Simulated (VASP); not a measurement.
# MgSe (F-43m) in VASP: single point with PBEsol

Aim: the single point of MgSe with PBEsol.

All numbers are computed with VASP 6.6.1; they aren't measurements. Logs are shortened: lines on timing, memory, paths and dates and some standing lists are left out, and cuts for length are marked.

### Step 1. The cell of the first run

Symmetry: F-43m, No. 216, cubic system. The conventional cell has a = 5.937 Å, b = 5.937 Å, c = 5.937 Å, α = 90.00°, β = 90.00°, γ = 90.00°. Mg (site symmetry -43m) has 4 Se at 2.57 Å within 3.4 Å. Se (site symmetry -43m) has 4 Mg at 2.57 Å within 3.4 Å.

### Step 2. Single point, PBEsol

Contents of INCAR:

```
ALGO = Normal ; EDIFF = 1E-6
ENCUT = 600 ; GGA = PS
GGA_COMPAT = F ; ISIF = 2
ISMEAR = 0 ; LASPH = T
LCHARG = F ; LREAL = F
LWAVE = F ; NBANDS = 11
NELM = 120 ; PREC = Accurate
SIGMA = 0.02
```

Contents of KPOINTS:

```
k-points
0
Gamma
  8 8 8
```

Contents of POSCAR:

```
MgSe
1.0
    0.0000000000      2.9684320554      2.9684320554
    2.9684320554      0.0000000000      2.9684320554
    2.9684320554      2.9684320554      0.0000000000
Mg Se
1 1
Direct
    0.0000000000      0.0000000000      0.0000000000
    0.2500000000      0.2500000000      0.2500000000
```

Potentials or basis: VASP PAW PBE potentials, release 64 (Mg, Se).

Run with:

```bash
> cat potpaw_PBE.64/Mg/POTCAR potpaw_PBE.64/Se/POTCAR > POTCAR
> mpirun -np 1 vasp_std > vasp.out
```

OUTCAR:

```text
EDIFF = 1E-6
   ENCUT = 600
   GGA = PS
   ISIF = 2
   ISMEAR = 0
   LASPH = T
   LREAL = F
   NELM = 120
   PREC = Accurate

 ion  position               nearest neighbor table
   1  0.000  0.000  0.000-   2 2.57   2 2.57   2 2.57   2 2.57
   2  0.250  0.250  0.250-   1 2.57   1 2.57   1 2.57   1 2.57

  LATTYP: Found a face centered cubic cell.
 ALAT       =     5.9368641108

  Lattice vectors:

 A1 = (   0.0000000000,   2.9684320554,   2.9684320554)
 A2 = (   2.9684320554,   0.0000000000,   2.9684320554)
 A3 = (   2.9684320554,   2.9684320554,   0.0000000000)

Analysis of symmetry for initial positions (statically):
=====================================================================
 Subroutine PRICEL returns:
 Original cell was already a primitive cell.

 Routine SETGRP: Setting up the symmetry group for a
 face centered cubic supercell.

 Subroutine GETGRP returns: Found 24 space group operations
 (whereof 24 operations were pure point group operations)
 out of a pool of 48 trial point group operations.

The static configuration has the point symmetry T_d .

Analysis of symmetry for dynamics (positions and initial velocities):
=====================================================================
 Subroutine PRICEL returns:
 Original cell was already a primitive cell.

 Routine SETGRP: Setting up the symmetry group for a
 face centered cubic supercell.

 Subroutine GETGRP returns: Found 24 space group operations
 (whereof 24 operations were pure point group operations)
 out of a pool of 48 trial point group operations.

The dynamic configuration has the point symmetry T_d .

 Subroutine INISYM returns: Found 24 space group operations
 (whereof 24 operations are pure point group operations),
 and found     1 'primitive' translations

----------------------------------------------------------------------------------------

                                     Primitive cell

  volume of cell :      52.3132

  direct lattice vectors                    reciprocal lattice vectors
     0.000000000  2.968432055  2.968432055    -0.168439092  0.168439092  0.168439092
     2.968432055  0.000000000  2.968432055     0.168439092 -0.168439092  0.168439092
     2.968432055  2.968432055  0.000000000     0.168439092  0.168439092 -0.168439092

  length of vectors
     4.197996872  4.197996872  4.197996872     0.291745065  0.291745065  0.291745065

  position of ions in fractional coordinates (direct lattice)
     0.000000000  0.000000000  0.000000000
     0.250000000  0.250000000  0.250000000

  ion indices of the primitive-cell ions
   primitive index   ion index
                 1           1
                 2           2

----------------------------------------------------------------------------------------

 KPOINTS: k-points

Automatic generation of k-mesh.
 Grid dimensions read from file:
 generate k-points for:    8    8    8

 Generating k-lattice:

  Cartesian coordinates                     Fractional coordinates (reciprocal lattice)
    -0.021054886  0.021054886  0.021054886     0.125000000  0.000000000  0.000000000
     0.021054886 -0.021054886  0.021054886     0.000000000  0.125000000  0.000000000
     0.021054886  0.021054886 -0.021054886     0.000000000  0.000000000  0.125000000

  Length of vectors
     0.036468133  0.036468133  0.036468133

  Shift w.r.t. Gamma in fractional coordinates (k-lattice)
     0.000000000  0.000000000  0.000000000

 Subroutine IBZKPT returns following result:
 ===========================================

 Found     29 irreducible k-points:

 Following reciprocal coordinates:
            Coordinates               Weight
  0.000000  0.000000  0.000000      1.000000
  0.125000  0.000000  0.000000      8.000000
  0.250000  0.000000  0.000000      8.000000
  0.375000  0.000000  0.000000      8.000000
  0.500000  0.000000  0.000000      4.000000
  0.125000  0.125000  0.000000      6.000000
[... 16 lines left out ...]
  0.500000  0.250000  0.125000     48.000000
 -0.375000  0.250000  0.125000     24.000000
 [... further k-points ...]
   k-points           NKPTS =     29   k-points in BZ     NKDIM =     29   number of bands    NBANDS=     11
   number of dos      NEDOS =    301   number of ions     NIONS =      2
   total plane-waves  NPLWV =  46656
   dimension x,y,z NGX =    36 NGY =   36 NGZ =   36
   dimension x,y,z NGXF=    72 NGYF=   72 NGZF=   72
   ions per type =               1   1
   NGX,Y,Z   is equivalent  to a cutoff of  14.26, 14.26, 14.26 a.u.
   NGXF,Y,Z  is equivalent  to a cutoff of  28.51, 28.51, 28.51 a.u.
 SYSTEM =  unknown system
   PREC   = accura    normal or accurate (medium, high low for compatibility)
   ISTART =      0    job   : 0-new  1-cont  2-samecut
   ICHARG =      2    charge: 1-file 2-atom 10-const
   ISPIN  =      1    spin polarized calculation?
   LNONCOLLINEAR =      F non collinear calculations
   LSORBIT =      F    spin-orbit coupling
   LASPH  =      T    aspherical Exc in radial PAW
   ENCUT  =  600.0 eV  44.10 Ry    6.64 a.u.   8.38  8.38  8.38*2*pi/ulx,y,z
   NELM   =    120;   NELMIN=  2; NELMDL= -5     # of ELM steps
   EDIFF  = 0.1E-05   stopping-criterion for ELM
   LREAL  =      F    real-space projection
   EDIFFG = 0.1E-04   stopping-criterion for IOM
   NSW    =      0    number of steps for IOM
   IBRION =     -1    ionic relax: 0-MD 1-quasi-New 2-CG
   NFREE  =      0    steps in history (QN), initial steepest desc. (CG)
   ISIF   =      2    stress and relaxation
   ISYM   =      2    0-nonsym 1-usesym 2-fastsym
   POTIM  = 0.5000    time-step for ionic-motion
   TEBEG  =    0.0;   TEEND  =   0.0 temperature during run
   PSTRESS=    0.0 pullay stress
   NELECT =       8.0000    total number of electrons
   NUPDOWN=      -1.0000    fix difference up-down
   EMIN   =  10.00;   EMAX   =-10.00  energy-range for DOS
   EFERMI =   0.00;   METHOD = LEGACY
   ISMEAR =     0;   SIGMA  =   0.02  broadening in eV -4-tet -1-fermi 0-gaus
   EFERMI_NEDOS =   21; number of points for ismear=-14 and -15
   IALGO  =     38    algorithm
   IMIX   =      4    mixing-type and parameters
     AMIX     =   0.40;   BMIX     =  1.00
     AMIX_MAG =   1.60;   BMIX_MAG =  1.00
  volume/ion in A,a.u.               =      26.16       176.51
  Fermi-wavevector in a.u.,A,eV,Ry     =   0.875456  1.654372 10.427824  0.766423
  Thomas-Fermi vector in A             =   1.995129
   LORBIT       =      0    0 simple, 1 ext, 2 COOP (PROOUT), +10 PAW based schemes
   GGA     = PS    functional components
   LHFCALC =     F    Hartree Fock is set to
   AEXX    =    0.0000 exact exchange contribution
   IVDW    =     0    specifies the selected vdW correction
   LEPSILON=     F    determine dielectric tensor
   LRPA    =     F    only Hartree local field effects (RPA)
 non-spin polarized calculation
 Gauss-broadening in eV      SIGMA  =   0.02
  energy-cutoff  :      600.00
  volume of cell :       52.31
 maximum number of plane-waves:      1807
 NGX is ok and might be reduce to    36
   NGX = 17   NGY = 17   NGZ = 17

 number of electron       8.0000000 magnetization

 Free energy of the ion-electron system (eV)
  ---------------------------------------------------
  ext. energy  EPLUGINS =         0.00000000
  ---------------------------------------------------
  free energy    TOTEN  =        -8.00604603 eV

  energy without entropy =       -8.00604603  energy(sigma->0) =       -8.00604603

 E-fermi :   0.7133     XC(G=0):  -8.3733

 val. band max:        0.6099504313   @ k =   0.0000   0.0000   0.0000
 cond. band min:       3.1324201969   @ k =   0.0000   0.0000   0.0000
 fundamental gap:      2.5224697656
 Fermi energy:         0.7132784124

 k-point     1 :       0.0000    0.0000    0.0000
  band No.  band energies     occupation
      1     -11.0303      2.00000
      2       0.6100      2.00000
      3       0.6100      2.00000
      4       0.6100      2.00000
      5       3.1324      0.00000
      6       7.6793      0.00000
      7       7.6793      0.00000
      8       7.6793      0.00000
      9      10.8690      0.00000
     10      10.8690      0.00000
     11      12.1808      0.00000

 k-point     2 :       0.1250    0.0000    0.0000
  band No.  band energies     occupation
      1     -10.9562      2.00000
      2      -0.1859      2.00000
      3       0.5488      2.00000
      4       0.5488      2.00000
      5       3.8901      0.00000
      6       7.5071      0.00000
      7       7.8551      0.00000
      8       7.8551      0.00000
      9      10.3051      0.00000
     10      10.3051      0.00000
     11      12.1439      0.00000

 k-point     3 :       0.2500    0.0000    0.0000
  band No.  band energies     occupation
      1     -10.7660      2.00000
      2      -1.4040      2.00000
      3       0.4118      2.00000
      4       0.4118      2.00000
      5       4.6991      0.00000
      6       7.7041      0.00000
      7       7.9311      0.00000
      8       7.9311      0.00000
      9      10.2831      0.00000
     10      10.2831      0.00000
     11      11.3349      0.00000

 k-point     4 :       0.3750    0.0000    0.0000
  band No.  band energies     occupation
      1     -10.5562      2.00000
      2      -2.3149      2.00000
      3       0.2877      2.00000
      4       0.2877      2.00000
      5       4.8000      0.00000
      6       7.6271      0.00000
      7       7.6271      0.00000
      8       8.4127      0.00000
      9      11.3692      0.00000
     10      11.5390      0.00000
     11      11.5390      0.00000
[... 239 lines left out ...]
 k-point    22 :       0.3750    0.2500    0.1250
  band No.  band energies     occupation
      1     -10.6193      2.00000
      2      -1.6204      2.00000
      3      -0.3195      2.00000
      4       0.1836      2.00000
      5       5.6170      0.00000
      6       6.6409      0.00000
      7       7.4774      0.00000
      8       8.9723      0.00000
      9       9.6199      0.00000
     10      12.1805      0.00000
     11      13.7715      0.00000

 k-point    23 :       0.5000    0.2500    0.1250
  band No.  band energies     occupation
      1     -10.4458      2.00000
      2      -2.1100      2.00000
      3      -0.6937      2.00000
      4      -0.0084      2.00000
      5       5.8915      0.00000
      6       6.5792      0.00000
      7       7.7877      0.00000
      8       8.9196      0.00000
      9      10.6696      0.00000
     10      12.7554      0.00000
     11      13.6998      0.00000

 k-point    24 :      -0.3750    0.2500    0.1250
  band No.  band energies     occupation
      1     -10.3695      2.00000
      2      -2.3166      2.00000
      3      -0.8066      2.00000
      4      -0.1093      2.00000
      5       5.9561      0.00000
      6       6.3334      0.00000
      7       8.6522      0.00000
      8       8.8735      0.00000
      9      10.8105      0.00000
     10      12.4274      0.00000
     11      14.0034      0.00000

 [... further k-points ...]

------------------------ aborting loop because EDIFF is reached ----------------------------------------

  FORCE on cell =-STRESS in cart. coord.  units (eV):
  Direction    XX          YY          ZZ          XY          YZ          ZX
  --------------------------------------------------------------------------------------
  -------------------------------------------------------------------------------------
  Total        0.0009337      0.0009337      0.0009337      0.0000000      0.0000000     -0.0000000
  in kB        0.0285969      0.0285969      0.0285969      0.0000000      0.0000000     -0.0000000
  external PRESSURE =       0.0285969 kB  Pullay stress =       0.0000000 kB

 VOLUME and BASIS-vectors are now :
 -----------------------------------------------------------------------------
  energy-cutoff  :      600.00
  volume of cell :       52.31
      direct lattice vectors                 reciprocal lattice vectors
     0.000000000  2.968432055  2.968432055    -0.168439092  0.168439092  0.168439092
     2.968432055  0.000000000  2.968432055     0.168439092 -0.168439092  0.168439092
     2.968432055  2.968432055  0.000000000     0.168439092  0.168439092 -0.168439092

 POSITION                                       TOTAL-FORCE (eV/Angst)
 -----------------------------------------------------------------------------------
      0.00000      0.00000      0.00000        -0.000000     -0.000000     -0.000000
      1.48422      1.48422      1.48422         0.000000      0.000000      0.000000
 -----------------------------------------------------------------------------------
    total drift:                                0.000000      0.000000      0.000000

  FREE ENERGIE OF THE ION-ELECTRON SYSTEM (eV)
  ---------------------------------------------------
  free  energy   TOTEN  =        -8.0060460275 eV

  energy  without entropy=       -8.0060460275  energy(sigma->0) =       -8.00604603
```

Run time: 65 s. Hardware: 1 thread of Intel Xeon 8259CL, shared host; peak memory 0.21 GiB.

Results:

```yaml
Free_energy: -8.0060 eV
Pressure: 0.0 GPa
Band_gap_on_the_k_mesh: 2.52 eV
```

Levels at points of the mesh, in eV from the valence-band top:
| k point | band 1 | band 2 | band 3 | band 4 | band 5 | band 6 | band 7 | band 8 |
| --- | --- | --- | --- | --- | --- | --- | --- | --- |
| (0.00, 0.00, 0.00) | -11.64 | 0.00 | 0.00 | 0.00 | 2.52 | 7.07 | 7.07 | 7.07 |
| (0.50, 0.00, 0.00) | -11.07 | -3.26 | -0.37 | -0.37 | 4.15 | 6.86 | 6.86 | 8.03 |
| (0.50, 0.50, 0.00) | -10.89 | -2.98 | -1.13 | -1.13 | 3.28 | 4.82 | 10.64 | 11.20 |

Caveat: the PAW data sets were made with another functional, which shifts forces and pressure a little.
